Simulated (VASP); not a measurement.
# Pb (Fm-3m) in VASP: notebook

The runs below take Pb through single point, relaxation of cell and atoms, with PBE.

All numbers are computed with VASP 6.6.1; they aren't measurements. Logs are shortened: lines on timing, memory, paths and dates and some standing lists are left out, and cuts for length are marked.

## (1) The cell of the first run

Symmetry: Fm-3m, No. 225, cubic system. Conventional cell: a = 3.964 Å, b = 3.964 Å, c = 3.964 Å, α = 90.00°, β = 90.00°, γ = 90.00°. Pb (site symmetry m-3m) has 12 Pb at 2.80 Å within 3.7 Å.

## (2) Single point, PBE

File INCAR:

```
SYSTEM = Pb
PREC = Accurate
ENCUT = 520
EDIFF = 1E-6
ISMEAR = 0
SIGMA = 0.1
LREAL = .False.
LASPH = .True.
NELM = 60
ALGO = Normal
ISIF = 2
LWAVE = .False.
LCHARG = .False.
GGA = PE
NBANDS = 13
```

File KPOINTS:

```
Automatic mesh
0
Gamma
  8 8 8
  0 0 0
```

File POSCAR:

```
Pb
1.0
    0.0000000000      1.9818218788      1.9818218788
    1.9818218788      0.0000000000      1.9818218788
    1.9818218788      1.9818218788      0.0000000000
Pb
1
Direct
    0.0000000000      0.0000000000      0.0000000000
```

Potentials or basis: VASP PAW PBE potentials, release 64 (Pb_d).

On the command line:

```
$ cat potpaw_PBE.64/Pb_d/POTCAR > POTCAR
$ mpirun -np 1 vasp_std > vasp.out
```

OUTCAR:

```text
SYSTEM = Pb
   PREC = Accurate
   ENCUT = 520
   EDIFF = 1E-6
   ISMEAR = 0
   LREAL = .False.
   LASPH = .True.
   NELM = 60
   ISIF = 2
   GGA = PE

 ion  position               nearest neighbor table
   1  0.000  0.000  0.000-

  LATTYP: Found a face centered cubic cell.
 ALAT       =     3.9636437576

  Lattice vectors:

 A1 = (   0.0000000000,   1.9818218788,   1.9818218788)
 A2 = (   1.9818218788,   0.0000000000,   1.9818218788)
 A3 = (   1.9818218788,   1.9818218788,   0.0000000000)

Analysis of symmetry for initial positions (statically):
=====================================================================
 Subroutine PRICEL returns:
 Original cell was already a primitive cell.

 Routine SETGRP: Setting up the symmetry group for a
 face centered cubic supercell.

 Subroutine GETGRP returns: Found 48 space group operations
 (whereof 48 operations were pure point group operations)
 out of a pool of 48 trial point group operations.

The static configuration has the point symmetry O_h .

Analysis of symmetry for dynamics (positions and initial velocities):
=====================================================================
 Subroutine PRICEL returns:
 Original cell was already a primitive cell.

 Routine SETGRP: Setting up the symmetry group for a
 face centered cubic supercell.

 Subroutine GETGRP returns: Found 48 space group operations
 (whereof 48 operations were pure point group operations)
 out of a pool of 48 trial point group operations.

The dynamic configuration has the point symmetry O_h .

 Subroutine INISYM returns: Found 48 space group operations
 (whereof 48 operations are pure point group operations),
 and found     1 'primitive' translations

----------------------------------------------------------------------------------------

                                     Primitive cell

  volume of cell :      15.5677

  direct lattice vectors                    reciprocal lattice vectors
     0.000000000  1.981821879  1.981821879    -0.252293107  0.252293107  0.252293107
     1.981821879  0.000000000  1.981821879     0.252293107 -0.252293107  0.252293107
     1.981821879  1.981821879  0.000000000     0.252293107  0.252293107 -0.252293107

  length of vectors
     2.802719379  2.802719379  2.802719379     0.436984480  0.436984480  0.436984480

  position of ions in fractional coordinates (direct lattice)
     0.000000000  0.000000000  0.000000000

  ion indices of the primitive-cell ions
   primitive index   ion index
                 1           1

----------------------------------------------------------------------------------------

 KPOINTS: Automatic mesh

Automatic generation of k-mesh.
 Grid dimensions read from file:
 generate k-points for:    8    8    8

 Generating k-lattice:

  Cartesian coordinates                     Fractional coordinates (reciprocal lattice)
    -0.031536638  0.031536638  0.031536638     0.125000000  0.000000000  0.000000000
     0.031536638 -0.031536638  0.031536638     0.000000000  0.125000000  0.000000000
     0.031536638  0.031536638 -0.031536638     0.000000000  0.000000000  0.125000000

  Length of vectors
     0.054623060  0.054623060  0.054623060

  Shift w.r.t. Gamma in fractional coordinates (k-lattice)
     0.000000000  0.000000000  0.000000000

 Subroutine IBZKPT returns following result:
 ===========================================

 Found     29 irreducible k-points:

 Following reciprocal coordinates:
            Coordinates               Weight
  0.000000  0.000000  0.000000      1.000000
  0.125000  0.000000  0.000000      8.000000
  0.250000  0.000000  0.000000      8.000000
  0.375000  0.000000  0.000000      8.000000
  0.500000  0.000000  0.000000      4.000000
  0.125000  0.125000  0.000000      6.000000
[... 16 lines left out ...]
  0.500000  0.250000  0.125000     48.000000
 -0.375000  0.250000  0.125000     24.000000
 [... further k-points ...]
   k-points           NKPTS =     29   k-points in BZ     NKDIM =     29   number of bands    NBANDS=     13
   number of dos      NEDOS =    301   number of ions     NIONS =      1
   total plane-waves  NPLWV =  13824
   dimension x,y,z NGX =    24 NGY =   24 NGZ =   24
   dimension x,y,z NGXF=    48 NGYF=   48 NGZF=   48
   ions per type =               1
   NGX,Y,Z   is equivalent  to a cutoff of  14.24, 14.24, 14.24 a.u.
   NGXF,Y,Z  is equivalent  to a cutoff of  28.47, 28.47, 28.47 a.u.
 SYSTEM =  Pb
   PREC   = accura    normal or accurate (medium, high low for compatibility)
   ISTART =      0    job   : 0-new  1-cont  2-samecut
   ICHARG =      2    charge: 1-file 2-atom 10-const
   ISPIN  =      1    spin polarized calculation?
   LNONCOLLINEAR =      F non collinear calculations
   LSORBIT =      F    spin-orbit coupling
   LASPH  =      T    aspherical Exc in radial PAW
   ENCUT  =  520.0 eV  38.22 Ry    6.18 a.u.   5.21  5.21  5.21*2*pi/ulx,y,z
   NELM   =     60;   NELMIN=  2; NELMDL= -5     # of ELM steps
   EDIFF  = 0.1E-05   stopping-criterion for ELM
   LREAL  =      F    real-space projection
   EDIFFG = 0.1E-04   stopping-criterion for IOM
   NSW    =      0    number of steps for IOM
   IBRION =     -1    ionic relax: 0-MD 1-quasi-New 2-CG
   NFREE  =      0    steps in history (QN), initial steepest desc. (CG)
   ISIF   =      2    stress and relaxation
   ISYM   =      2    0-nonsym 1-usesym 2-fastsym
   POTIM  = 0.5000    time-step for ionic-motion
   TEBEG  =    0.0;   TEEND  =   0.0 temperature during run
   PSTRESS=    0.0 pullay stress
   NELECT =      14.0000    total number of electrons
   NUPDOWN=      -1.0000    fix difference up-down
   EMIN   =  10.00;   EMAX   =-10.00  energy-range for DOS
   EFERMI =   0.00;   METHOD = LEGACY
   ISMEAR =     0;   SIGMA  =   0.10  broadening in eV -4-tet -1-fermi 0-gaus
   EFERMI_NEDOS =   21; number of points for ismear=-14 and -15
   IALGO  =     38    algorithm
   IMIX   =      4    mixing-type and parameters
     AMIX     =   0.40;   BMIX     =  1.00
     AMIX_MAG =   1.60;   BMIX_MAG =  1.00
  volume/ion in A,a.u.               =      15.57       105.06
  Fermi-wavevector in a.u.,A,eV,Ry     =   1.580191  2.986128 33.973793  2.497003
  Thomas-Fermi vector in A             =   2.680456
   LORBIT       =      0    0 simple, 1 ext, 2 COOP (PROOUT), +10 PAW based schemes
   GGA     = PE    functional components
   LHFCALC =     F    Hartree Fock is set to
   AEXX    =    0.0000 exact exchange contribution
   IVDW    =     0    specifies the selected vdW correction
   LEPSILON=     F    determine dielectric tensor
   LRPA    =     F    only Hartree local field effects (RPA)
 non-spin polarized calculation
 Gauss-broadening in eV      SIGMA  =   0.10
  energy-cutoff  :      520.00
  volume of cell :       15.57
 maximum number of plane-waves:       444
 NGX is ok and might be reduce to    24
   NGX = 11   NGY = 11   NGZ = 11

 number of electron      14.0000002 magnetization

 Free energy of the ion-electron system (eV)
  ---------------------------------------------------
  ext. energy  EPLUGINS =         0.00000000
  ---------------------------------------------------
  free energy    TOTEN  =         0.69917512 eV

  energy without entropy =        0.70757657  energy(sigma->0) =        0.70337584

 E-fermi :  18.6122     XC(G=0): -13.8391

 val. band max:       18.4874256158   @ k =  -0.3750   0.5000   0.1250
 cond. band min:      18.6201219216   @ k =  -0.2500   0.1250   0.0000
 fundamental gap:      0.1326963058
 Fermi energy:        18.6122190372

 k-point     1 :       0.0000    0.0000    0.0000
  band No.  band energies     occupation
      1      -0.9554      2.00000
      2      -0.9554      2.00000
      3      -0.9554      2.00000
      4      -0.6660      2.00000
      5      -0.0823      2.00000
      6      -0.0823      2.00000
      7      26.6198      0.00000
      8      30.0328      0.00000
      9      30.0328      0.00000
     10      30.0328      0.00000
     11      36.2912      0.00000
     12      37.2189      0.00000
     13      37.2189      0.00000

 k-point     2 :       0.1250    0.0000    0.0000
  band No.  band energies     occupation
      1      -1.0709      2.00000
      2      -0.8476      2.00000
      3      -0.8476      2.00000
      4      -0.0981      2.00000
      5      -0.0981      2.00000
      6      -0.0426      2.00000
      7      25.8233      0.00000
      8      27.5920      0.00000
      9      30.1935      0.00000
     10      30.1935      0.00000
     11      34.3966      0.00000
     12      35.8010      0.00000
     13      35.8010      0.00000

 k-point     3 :       0.2500    0.0000    0.0000
  band No.  band energies     occupation
      1      -1.3921      2.00000
      2      -0.7632      2.00000
      3      -0.7632      2.00000
      4       0.0647      2.00000
      5       0.0647      2.00000
      6       1.8758      2.00000
      7      20.2361      0.00000
      8      27.4326      0.00000
      9      29.7811      0.00000
     10      29.7811      0.00000
     11      33.2791      0.00000
     12      34.2066      0.00000
     13      34.2066      0.00000
[... 305 lines left out ...]
 k-point    23 :       0.5000    0.2500    0.1250
  band No.  band energies     occupation
      1      -1.3389      2.00000
      2      -1.0154      2.00000
      3      -0.5161      2.00000
      4      -0.0879      2.00000
      5       0.4532      2.00000
      6       6.6456      2.00000
      7      15.6360      2.00000
      8      21.0444      0.00000
      9      24.0457      0.00000
     10      29.4484      0.00000
     11      33.4526      0.00000
     12      36.4982      0.00000
     13      38.0609      0.00000

 k-point    24 :      -0.3750    0.2500    0.1250
  band No.  band energies     occupation
      1      -1.3342      2.00000
      2      -1.1384      2.00000
      3      -0.3477      2.00000
      4      -0.1662      2.00000
      5       0.5914      2.00000
      6      10.0838      2.00000
      7      11.3458      2.00000
      8      21.2489      0.00000
      9      22.7667      0.00000
     10      28.9034      0.00000
     11      34.2881      0.00000
     12      38.3053      0.00000
     13      38.6865      0.00000

 [... further k-points ...]
[... 5 lines left out ...]
  --------------------------------------------------------------------------------------
  -------------------------------------------------------------------------------------
  Total       16.3344890     16.3344890     16.3344890     -0.0000000      0.0000000     -0.0000000
  in kB     1681.0951101   1681.0951101   1681.0951101     -0.0000000      0.0000000     -0.0000000
  external PRESSURE =    1681.0951101 kB  Pullay stress =       0.0000000 kB

 VOLUME and BASIS-vectors are now :
 -----------------------------------------------------------------------------
  energy-cutoff  :      520.00
  volume of cell :       15.57
      direct lattice vectors                 reciprocal lattice vectors
     0.000000000  1.981821879  1.981821879    -0.252293107  0.252293107  0.252293107
     1.981821879  0.000000000  1.981821879     0.252293107 -0.252293107  0.252293107
     1.981821879  1.981821879  0.000000000     0.252293107  0.252293107 -0.252293107

 POSITION                                       TOTAL-FORCE (eV/Angst)
 -----------------------------------------------------------------------------------
      0.00000      0.00000      0.00000         0.000000      0.000000      0.000000
 -----------------------------------------------------------------------------------
    total drift:                               -0.000000      0.000000     -0.000000

  FREE ENERGIE OF THE ION-ELECTRON SYSTEM (eV)
  ---------------------------------------------------
  free  energy   TOTEN  =         0.6991751202 eV

  energy  without entropy=        0.7075765667  energy(sigma->0) =        0.70337584
```

Wall time 6 s (1 thread of Intel Xeon Platinum 8259CL at 2.50GHz (Skylake/Cascade Lake), shared host); peak memory 0.14 GiB.

What came out:

* Free energy: 0.6992 eV
* Pressure: 168.1 GPa
* Band gap on the k mesh: zero (bands 7 and 8 overlap by 11.75 eV)

Levels at points of the mesh, in eV from the Fermi level:
```csv
k point,band 3,band 4,band 5,band 6,band 7,band 8,band 9,band 10,band 11,band 12
"(0.00, 0.00, 0.00)",-19.57,-19.28,-18.69,-18.69,8.01,11.42,11.42,11.42,17.68,18.61
"(0.50, 0.00, 0.00)",-19.54,-17.96,-17.96,-9.47,-9.27,7.57,8.90,8.90,15.95,15.95
"(0.50, 0.50, 0.00)",-18.00,-17.77,-17.77,-7.63,-5.91,1.73,1.73,8.08,9.53,20.71
```

Caveat: the cell stands under pressure; spin-orbit coupling is left out, which moves the levels of the heavy elements.

## (3) Single point, PBE

This run uses another cell than the first one, of 31.91 Å³/atom.

File INCAR:

```
PREC     = Accurate       # precision mode
ENCUT    = 520            # plane-wave cutoff, eV
EDIFF    = 1E-6           # SCF threshold, eV
ISMEAR   = 0              # smearing method
SIGMA    = 0.1            # smearing width, eV
LREAL    = F              # projectors in reciprocal space
LASPH    = T              # aspherical terms in the spheres
NELM     = 80             # most SCF steps
ALGO     = Normal         # electronic algorithm
ISIF     = 2              # what is computed and relaxed
LWAVE    = F              # write WAVECAR
LCHARG   = F              # write CHGCAR
GGA      = PE             # functional
NBANDS   = 13             # bands
```

File KPOINTS:

```
Automatic mesh
0
Gamma
  8 8 8
```

File POSCAR:

```
Pb
1.0
    0.0000000000      2.5173903557      2.5173903557
    2.5173903557      0.0000000000      2.5173903557
    2.5173903557      2.5173903557      0.0000000000
Pb
1
Direct
    0.0000000000      0.0000000000      0.0000000000
```

Potentials or basis: VASP PAW PBE potentials, release 64 (Pb_d).

On the command line:

```
$ cat potpaw_PBE.64/Pb_d/POTCAR > POTCAR
$ mpirun -np 1 vasp_std > vasp.out
```

Run time: 9.9 s. Hardware: 1 thread of Intel Xeon Platinum 8259CL at 2.50GHz (Skylake/Cascade Lake), shared host; peak memory 0.15 GiB.

The run converged. Its results:

| Item | Value |
| --- | --- |
| Free energy | -3.5807 eV |
| Pressure | 0.1 GPa |
| Band gap on the k mesh | zero (bands 7 and 8 overlap by 8.30 eV) |

Levels at points of the mesh, in eV from the Fermi level:
| k point | band 3 | band 4 | band 5 | band 6 | band 7 | band 8 | band 9 | band 10 | band 11 | band 12 |
| --- | --- | --- | --- | --- | --- | --- | --- | --- | --- | --- |
| (0.00, 0.00, 0.00) | -16.93 | -16.81 | -16.81 | -11.31 | 7.13 | 7.13 | 7.13 | 9.84 | 10.81 | 12.23 |
| (0.50, 0.00, 0.00) | -16.92 | -16.69 | -16.69 | -7.97 | -3.85 | 5.41 | 5.41 | 9.13 | 9.31 | 11.01 |
| (0.50, 0.50, 0.00) | -16.70 | -16.66 | -16.66 | -6.68 | -2.96 | 2.10 | 2.10 | 5.34 | 6.60 | 18.08 |

Caveat: spin-orbit coupling is left out, which moves the levels of the heavy elements.

(Part 1 of 2 ends here.)

The gap in the log of VASP goes by the Fermi energy; the results here count the filled bands.